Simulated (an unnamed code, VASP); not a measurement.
**TiGe4Mo: VASP beside the unnamed code**

```xyz
6
Lattice="3.3425 0.0000 0.0000 0.0000 3.3425 0.0000 0.0000 0.0000 8.4954" Properties=species:S:1:pos:R:3 pbc="T T T"
Ti    1.6712    1.6712    4.2477
Ge    0.0000    0.0000    5.6603
Ge    1.6712    1.6712    1.3579
Ge    0.0000    0.0000    2.8351
Ge    1.6712    1.6712    7.1375
Mo    0.0000    0.0000    0.0000
```

Alike in both runs: task single point; functional LDA; k mesh 12 × 12 × 6; occupations fermi-dirac, width 0.15 eV; no spin polarisation.

|  | VASP | unnamed code |
| --- | --- | --- |
| version | VASP 6.6.1 | unnamed code |
| potentials or method | VASP PAW LDA potentials, release 64 (Ti_sv, Ge_d, Mo_sv) | scalar-relativistic, plane waves, PAW |
| plane-wave cutoff (eV) | 500 | 420 |
| valence electrons in the cell | 82 | 82 |

```tsv
	VASP	unnamed code	unnamed code less VASP
gap on the k mesh at the Fermi level (eV)	none	none	-
pressure (GPa)	-8.2	-8.5	-0.34
traceless stress, the component that is largest in VASP (GPa)	-0.35	-0.36	-0.013
rms of the force components (eV/Å)	0.045	0.052	+0.0064
```

LDA's correlation is that of Perdew and Zunger in VASP and of Perdew and Wang (1992) in the unnamed code. Atom by atom the forces differ by 0.007 eV/Å (rms over components). A gap of «none» marks a metal or a gap that the smearing closes.

How long it took:

|  | VASP | unnamed code |
| --- | --- | --- |
| wall time | not given | 57 s |
| run on | 1 core | 1 thread |
| processor | virtual AMD Turin | Arm Neoverse N1 |
| launch command | `mpirun -np 1 vasp_std > vasp.out` | `dft run input.yaml --threads 1 --pin off --max-ram 2560MiB --backend cpu --events-out ev --progress --plain --runs-dir out` |

Each run was timed once on a shared host, so it is rough. A run may also have computed things that aren't shown. The unnamed code was a development build.
